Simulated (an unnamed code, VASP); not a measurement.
## Two plane-wave programs on BAs

```xyz
12
Lattice="3.3729 0.0000 0.0000 0.0000 4.7700 0.0000 0.0000 0.0000 22.4322" Properties=species:S:1:pos:R:3 pbc="T T T"
B     0.0000    0.2325    7.3272
B     1.6864    2.3178    8.6371
B     3.3729   -0.0641   10.3802
B     1.6864    2.3209   12.0520
B     3.3729   -0.0671   13.7951
B     1.6864    2.6175   15.1050
As    1.6864    1.2320    6.7630
As    0.0000    3.4981    8.6569
As    1.6864    1.1312   10.3464
As    0.0000    3.5162   12.0858
As    1.6864    1.1131   13.7753
As    3.3729    3.6170   15.6692
```

Alike in both runs: functional PBE; k mesh 8 × 6 × 1; occupations gaussian, width 0.03 eV; no spin polarisation.

The unnamed code relaxed the structure, and its values are those at the end. VASP's run is a single point on that final structure, the one shown.

```csv
,VASP,unnamed code
version,VASP 6.6.1,unnamed code
potentials or method,"VASP PAW PBE potentials, release 64 (B, As), cutoff 420 eV","scalar-relativistic, plane waves, PAW"
valence electrons in the cell,48,108
```

VASP gave:

* gap on the k mesh at the Fermi level (eV): 0.32
* least direct gap on the mesh (eV): 1.60
* rms of the force components (eV/Å): 0.018

Problem. What did the unnamed code give for the same quantities?

Solution. gap on the k mesh at the Fermi level (eV): 0.33; least direct gap on the mesh (eV): 1.61; rms of the force components (eV/Å): 0.001.

VASP's potentials hold 48 valence electrons a cell and the unnamed code's 108, so a difference there can come from the potentials and not from the codes.

How long it took:

- unnamed code: 21 s of wall time on 4 threads of an AMD EPYC 9R45 (Zen 5), started by `dft run input.yaml --threads 4 --pin off --max-ram 10240MiB --backend cpu --events-out ev --progress --plain --runs-dir out`.

Each run was timed once on a shared host, so it is rough. The unnamed code's time covers its whole relaxation, of 6 steps. The unnamed code was a development build.
